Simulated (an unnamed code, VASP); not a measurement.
Two plane-wave programs on Na3HfO

Contents of INCAR:

```
PREC = Accurate
ENCUT = 600
EDIFF = 1E-7
ISMEAR = 0
SIGMA = 0.1
LREAL = F
LASPH = T
NELM = 80
ALGO = Normal
ISIF = 3
LWAVE = F
LCHARG = F
GGA = PE
IBRION = 2
NSW = 90
EDIFFG = -0.04
```

File KPOINTS:

```
regular mesh
0
Gamma
  6 6 6
```

The input POSCAR:

```
Na3HfO
1.0
    5.3464873800      0.0000000000      0.0000000000
   -2.6732436900      4.6301938900      0.0000000000
    0.0000000000      0.0000000000      3.6335736600
Na Hf O
3 1 1
Direct
    0.5000000000      0.0000000000      0.5000000000
    0.0000000000      0.5000000000      0.5000000000
    0.5000000000      0.5000000000      0.5000000000
    0.0000000000      0.0000000000      0.0000000000
    0.0000000000      0.0000000000      0.5000000000
```

Input for the unnamed code:

```yaml
crystal:
  lattice:
    - [5.34648738, 0.0, 0.0]
    - [-2.67324369, 4.63019389, 0.0]
    - [0.0, 0.0, 3.63357366]
  atoms:
    - { symbol: Na, position: [0.5, 0.0, 0.5] }
    - { symbol: Na, position: [0.0, 0.5, 0.5] }
    - { symbol: Na, position: [0.5, 0.5, 0.5] }
    - { symbol: Hf, position: [0.0, 0.0, 0.0] }
    - { symbol: O, position: [0.0, 0.0, 0.5] }
basis:
  ecutwfc: 420
kpoints:
  mp_grid: { grid: [6, 6, 6] }
hamiltonian:
  xc: pbe
scf:
  occupations: { method: gaussian, width: 0.1 }
  lower_state_search: "off"
output:
  forces: true
  stress: true
  eigenvalues: true
relax:
  adjacent_minimum: "off"
  f_tol: 0.04
  max_steps: 70
  cell: { stress_tol: 0.4 }
```

Alike in both runs: task relaxation of cell and atoms; functional PBE; k mesh 6 × 6 × 6; occupations gaussian, width 0.1 eV; no spin polarisation.

```csv
,VASP,unnamed code
version,VASP 6.6.1,unnamed code
potentials or method,"VASP PAW PBE potentials, release 64 (Na_pv, Hf_pv, O), cutoff 600 eV","scalar-relativistic, plane waves, PAW"
valence electrons in the cell,37,59
```

VASP gave:

| Item | Value |
| --- | --- |
| gap on the k mesh at the Fermi level, each at its own relaxed structure (eV) | none |
| relaxed volume (Å³/atom) | 28.92 |
| relaxed cell length with the largest relative difference (Å) | 6.527 |

What did the unnamed code give for the same quantities?

gap on the k mesh at the Fermi level, each at its own relaxed structure (eV): none; relaxed volume (Å³/atom): 29.74; relaxed cell length with the largest relative difference (Å): 6.614.

A gap of «none» marks a metal or a gap that the smearing closes. VASP's potentials hold 37 valence electrons a cell and the unnamed code's 59, so a difference there can come from the potentials and not from the codes.

Spin-orbit coupling is off throughout. Noted on VASP's run: the volume moved by over 15 %.

Run times:

- unnamed code: 78 s of wall time on 1 thread of an Arm Neoverse V1, started by `dft run input.yaml --threads 1 --pin off --max-ram 2560MiB --backend cpu --events-out ev --progress --plain --runs-dir out`.

Each time is that of a single run on a host shared with other jobs, which can slow it. The unnamed code's time covers its whole relaxation, of 10 steps. The unnamed code was a development build.
